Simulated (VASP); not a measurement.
# SnSe2 (C2/m) in VASP: notebook, part 2 of 2

VASP 6.6.1.

### Step 4. Single point, LDA (strain +0.1500 x Voigt [0, 1, 0, 0, 0, 0])

Input file INCAR:

```
ALGO = Normal
EDIFF = 1E-6
ENCUT = 520
GGA = CA
ISIF = 2
ISMEAR = 0
LASPH = True
LCHARG = False
LREAL = False
LWAVE = False
NBANDS = 20
NELM = 80
PREC = Accurate
SIGMA = 0.05
```

Input file KPOINTS:

```
k-points
0
Gamma
  9 9 6
```

Input file POSCAR:

```
SnSe2
1.0
    3.8109987816      0.0000000000      0.0000000000
   -1.9054993908      3.7954850224      0.0000000000
    0.0000000000      0.0000000000      6.1370000000
Sn Se
1 2
Direct
    0.0000000000      0.0000000000      0.0000000000
    0.3333333333      0.6666666667      0.2500000000
    0.6666666667      0.3333333333      0.7500000000
```

Potentials or basis: VASP PAW LDA potentials, release 64 (Sn_d, Se).

The run is started by

```
cat potpaw_LDA.64/Sn_d/POTCAR potpaw_LDA.64/Se/POTCAR > POTCAR
mpirun -np 1 vasp_std > vasp.out
```

OUTCAR:

```text
EDIFF = 1E-6
   ENCUT = 520
   GGA = CA
   ISIF = 2
   ISMEAR = 0
   LASPH = True
   LREAL = False
   NELM = 80
   PREC = Accurate

 ion  position               nearest neighbor table
   1  0.000  0.000  0.000-   2 2.75   3 2.75   3 2.75   2 2.75   3 2.96   2 2.96
   2  0.333  0.667  0.250-   1 2.75   1 2.75   1 2.96
   3  0.667  0.333  0.750-   1 2.75   1 2.75   1 2.96

  LATTYP: Found a base centered orthorhombic cell.
 ALAT       =     3.8109987816
 B/A-ratio  =     1.9918584287
 C/A-ratio  =     1.6103390087

  Lattice vectors:

 A1 = (   1.9054993908,  -3.7954850224,   0.0000000000)
 A2 = (   1.9054993908,   3.7954850224,   0.0000000000)
 A3 = (   0.0000000000,   0.0000000000,   6.1370000000)

Analysis of symmetry for initial positions (statically):
=====================================================================
 Subroutine PRICEL returns:
 Original cell was already a primitive cell.

 Routine SETGRP: Setting up the symmetry group for a
 base centered orthorhombic supercell.

[... 163 lines left out ...]
  ---------------------------------------------------
  free energy    TOTEN  =       -13.29891827 eV

  energy without entropy =      -13.29826042  energy(sigma->0) =      -13.29858934

 E-fermi :   3.0208     XC(G=0):  -9.1964

 val. band max:        3.0082052425   @ k =  -0.4444   0.0000   0.3333
 cond. band min:       3.0316383813   @ k =   0.1111   0.0000   0.0000
 fundamental gap:      0.0234331388
 Fermi energy:         3.0207524424

 k-point     1 :       0.0000    0.0000    0.0000
  band No.  band energies     occupation
      1     -18.4194      2.00000
      2     -18.3789      2.00000
      3     -18.3721      2.00000
      4     -18.3614      2.00000
      5     -18.3417      2.00000
      6     -10.3911      2.00000
[... 541 lines left out ...]
     19      11.2883      0.00000
     20      12.5055      0.00000

 [... further k-points ...]

------------------------ aborting loop because EDIFF is reached ----------------------------------------

  FORCE on cell =-STRESS in cart. coord.  units (eV):
  Direction    XX          YY          ZZ          XY          YZ          ZX
  --------------------------------------------------------------------------------------
  -------------------------------------------------------------------------------------
  Total       -2.0238935     -6.0955059     -2.1534708      0.0000000      0.6058447      0.0000000
  in kB      -36.5288512   -110.0165751    -38.8675672      0.0000000     10.9347705      0.0000000
  external PRESSURE =     -61.8043312 kB  Pullay stress =       0.0000000 kB

 VOLUME and BASIS-vectors are now :
 -----------------------------------------------------------------------------
  energy-cutoff  :      520.00
  volume of cell :       88.77
      direct lattice vectors                 reciprocal lattice vectors
     3.810998782  0.000000000  0.000000000     0.262398405  0.131735469  0.000000000
    -1.905499391  3.795485022  0.000000000     0.000000000  0.263470938  0.000000000
     0.000000000  0.000000000  6.137000000     0.000000000  0.000000000  0.162946065

 POSITION                                       TOTAL-FORCE (eV/Angst)
 -----------------------------------------------------------------------------------
      0.00000      0.00000      0.00000        -0.000000      0.000000      0.000000
     -0.00000      2.53032      1.53425         0.000000      0.142128     -0.288481
      1.90550      1.26516      4.60275         0.000000     -0.142128      0.288481
 -----------------------------------------------------------------------------------
    total drift:                               -0.000000     -0.000000     -0.000000

  FREE ENERGIE OF THE ION-ELECTRON SYSTEM (eV)
  ---------------------------------------------------
  free  energy   TOTEN  =       -13.2989182716 eV

  energy  without entropy=      -13.2982604179  energy(sigma->0) =      -13.29858934
```

OSZICAR:

```text
N       E                     dE             d eps       ncg     rms          rms(c)
DAV:   1     0.196739359449E+03    0.19674E+03   -0.12018E+04  5680   0.140E+03
DAV:   2     0.981991165198E+01   -0.18692E+03   -0.18012E+03  6004   0.363E+02
DAV:   3    -0.127822099113E+02   -0.22602E+02   -0.22173E+02  6844   0.112E+02
DAV:   4    -0.136160748664E+02   -0.83386E+00   -0.83122E+00  6612   0.228E+01
DAV:   5    -0.136371075928E+02   -0.21033E-01   -0.21031E-01  7652   0.380E+00    0.438E+00
DAV:   6    -0.133278944545E+02    0.30921E+00   -0.67420E-01  7604   0.733E+00    0.275E+00
DAV:   7    -0.133032710579E+02    0.24623E-01   -0.13400E-01  6488   0.198E+00    0.973E-01
DAV:   8    -0.132991869981E+02    0.40841E-02   -0.11167E-02  7144   0.935E-01    0.237E-01
DAV:   9    -0.132989294030E+02    0.25760E-03   -0.15735E-03  6716   0.309E-01    0.708E-02
DAV:  10    -0.132989163384E+02    0.13065E-04   -0.18629E-04  6452   0.959E-02    0.250E-02
DAV:  11    -0.132989186319E+02   -0.22935E-05   -0.15360E-05  6348   0.273E-02    0.687E-03
DAV:  12    -0.132989182716E+02    0.36033E-06   -0.32487E-06  5564   0.982E-03
   1 F= -.13298918E+02 E0= -.13298589E+02  d E =-.657854E-03
```

Run time: 1.8 min. Hardware: 1 thread of Intel Xeon Platinum 8488C (Sapphire Rapids), shared host; peak memory 0.34 GiB.

What came out:

- Free energy: -13.2989 eV
- Pressure: -6.2 GPa
- Largest force: 0.322 eV/Å
- Band gap on the k mesh: zero (bands 13 and 14 overlap by 0.02 eV)

Forces in eV/Å, atoms in the order of the input:
```
Sn   0.000  0.000  0.000
Se   0.000  0.142 -0.288
Se   0.000 -0.142  0.288
```

Stress tensor (GPa, compression positive):
```
 -3.65   0.00   0.00
  0.00 -11.00   1.09
  0.00   1.09  -3.89
```

Caveat: the cell differs from its parent crystal (strain +0.1500 x Voigt [0, 1, 0, 0, 0, 0]); the stress differs along the axes, from -11 to -4 GPa; semilocal functionals underestimate gaps, and a narrow one can read as zero; spin-orbit coupling is left out, which moves the levels of the heavy elements.

### Step 5. Summary

| cell | gap on the mesh (eV) | pressure (GPa) | largest force (eV/Å) |
| --- | --- | --- | --- |
| a = 3.811, b = 3.391, c = 6.137 Å, angles 90.0, 90.0, 124.2°, 3 atoms | none | 19.7 | 2.23 |
| a = 3.811, b = 3.494, c = 6.137 Å, angles 90.0, 90.0, 123.0°, 3 atoms | none | 13.1 | 1.58 |
| a = 3.811, b = 4.247, c = 6.137 Å, angles 90.0, 90.0, 116.7°, 3 atoms | none | -6.2 | 0.32 |

Alike in all rows: task single point; level LDA; potentials or basis VASP PAW LDA potentials, release 64 (Sn_d, Se); no spin polarisation; k mesh 9 × 9 × 6; cutoff (eV) 520; smearing gaussian 0.05 eV.

Caveats: semilocal functionals underestimate gaps, and a narrow one can read as zero; spin-orbit coupling is left out, which moves the levels of the heavy elements; forces of over 1 eV/Å act on the atoms, so gaps and moduli don't describe the material at rest (at least some runs); the stress differs along the axes, from 13 to 31 GPa (at least some runs); the stress differs along the axes, from 8 to 20 GPa (at least some runs); the stress differs along the axes, from -11 to -4 GPa (at least some runs).

Absolute energies hang on the potentials; compare differences alone.

The gap in the log of VASP goes by the Fermi energy; the results here count the filled bands.